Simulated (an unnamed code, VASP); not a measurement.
## MoSe in VASP and in the unnamed code

The input INCAR:

```
SYSTEM = MoSe
PREC = Accurate
ENCUT = 520
EDIFF = 1E-6
ISMEAR = 1
SIGMA = 0.005
LREAL = .False.
LASPH = .True.
NELM = 150
ALGO = Normal
ISIF = 2
LWAVE = .False.
LCHARG = .False.
ISPIN = 2
MAGMOM = 3 0
LORBIT = 11
LMAXMIX = 4
GGA = PS
NBANDS = 21
```

File KPOINTS:

```
Automatic mesh
0
Gamma
  10 10 10
  0 0 0
```

File POSCAR:

```
MoSe
1.0
    0.0000000000      2.8314484773      2.8314484773
    2.8314484773      0.0000000000      2.8314484773
    2.8314484773      2.8314484773      0.0000000000
Mo Se
1 1
Direct
    0.0000000000      0.0000000000      0.0000000000
    0.2500000000      0.2500000000      0.2500000000
```

Input for the unnamed code:

```yaml
crystal:
  lattice:
    - [0.0, 2.8314484773, 2.8314484773]
    - [2.8314484773, 0.0, 2.8314484773]
    - [2.8314484773, 2.8314484773, 0.0]
  atoms:
    - { symbol: Mo, position: [0.0, 0.0, 0.0], spin: 3.0 }
    - { symbol: Se, position: [0.25, 0.25, 0.25] }
basis:
  ecutwfc: 500
  ecutrho_ratio: 4
kpoints:
  mp_grid: { grid: [10, 10, 10] }
hamiltonian:
  xc: pbesol
scf:
  occupations: { method: methfessel_paxton, width: 0.005 }
output:
  forces: true
  stress: true
magnetization:
  spin_polarized: true
```

Alike in both runs: task single point; functional PBEsol; k mesh 10 × 10 × 10; occupations methfessel-paxton of order 1, width 0.005 eV; collinear spin.

|  | VASP | unnamed code |
| --- | --- | --- |
| version | VASP 6.6.1 | unnamed code |
| potentials or method | VASP PAW PBE potentials, release 64 (Mo_sv, Se) | scalar-relativistic, plane waves, PAW |
| plane-wave cutoff (eV) | 520 | 500 |
| valence electrons in the cell | 20 | 30 |

```tsv
	VASP	unnamed code	unnamed code less VASP
pressure (GPa)	-3.2	-3.4	-0.23
net moment per atom (μB)	0.57	0.57	0.000
size of the moment on the site where the two differ most (μB)	1.00	0.79	-0.211
```

VASP's potentials were made for PBE, not for PBEsol. Site moments also hang on the region over which each program counts them. VASP's potentials hold 20 valence electrons a cell and the unnamed code's 30, so a difference there can come from the potentials and not from the codes. The unnamed code's warnings: stability check not made.

Cost of the runs:

- unnamed code: 5 s of wall time on 2 threads of an Arm Neoverse V2, started by `dft run input.yaml --threads 2 --pin off --max-ram 2662MiB --backend cpu --events-out ev --progress --plain --runs-dir out`.

Each time is that of a single run on a host shared with other jobs, which can slow it. A run may also have computed things that aren't shown. The unnamed code was a development build. These times show the scale of the cost.
